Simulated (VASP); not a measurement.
Write the native input for VASP 6.6.1 that does the following.

```
Task                   : single point
Functional             : r2SCAN
Potentials or basis    : VASP PAW PBE potentials, release 64 (S, Mg)
Cutoff                 : 650 eV
k mesh                 : 14 × 14 × 14
Occupations            : gaussian, width 0.03 eV
Spin                   : no spin polarisation
Tolerance level        : standard
Purpose                : forces
Further INCAR settings : ALGO = Normal; EDIFF = 1e-07
```

The structure of MgS lies in POSCAR:

```
MgS
1.0
    0.0000000000      2.6016500000      2.6276665000
    2.6016500000      0.0000000000      2.6276665000
    2.6016500000      2.6016500000      0.0000000000
S Mg
1 1
Direct
    0.5000000000      0.5000000000      0.5000000000
    0.0096092900      0.0096092900     -0.0096092900
```

This cell differs from its parent crystal: last atom moved by 0.05 Å along z, cell strained by +1.0% along z.

These files were run (other wordings do the same):

INCAR

```
  METAGGA = R2SCAN
  ISMEAR = 0
  SIGMA = 0.03
  LWAVE = False
  LCHARG = False
  ISIF = 2
  PREC = Accurate
  LASPH = True
  LREAL = False
  ALGO = Normal
  EDIFF = 1E-7
  NELM = 120
  GGA_COMPAT = False
  ENCUT = 650
  EFERMI = MIDGAP
  LMIXTAU = True
```

KPOINTS

```
Automatic mesh
0
Gamma
  14 14 14
  0 0 0
```

Potentials or basis: VASP PAW PBE potentials, release 64 (S, Mg).

Launch:

```console
$ cat potpaw_PBE.64/S/POTCAR potpaw_PBE.64/Mg/POTCAR > POTCAR
$ mpirun -np 1 vasp_std > vasp.out
```

It gave:

```
Pressure               : -1.1 GPa
Largest force          : 0.116 eV/Å
Band gap on the k mesh : 3.37 eV (least direct gap 4.51 eV)
```

Caveat: the cell differs from its parent crystal (last atom moved by 0.05 Å along z, cell strained by +1.0% along z); the PAW data sets were made with another functional, which shifts forces and pressure a little.

Run time: 5.4 min on 1 thread of AMD EPYC 9R45 96-Core Processor (Zen 5), with other jobs on the host, peak memory 0.24 GiB.
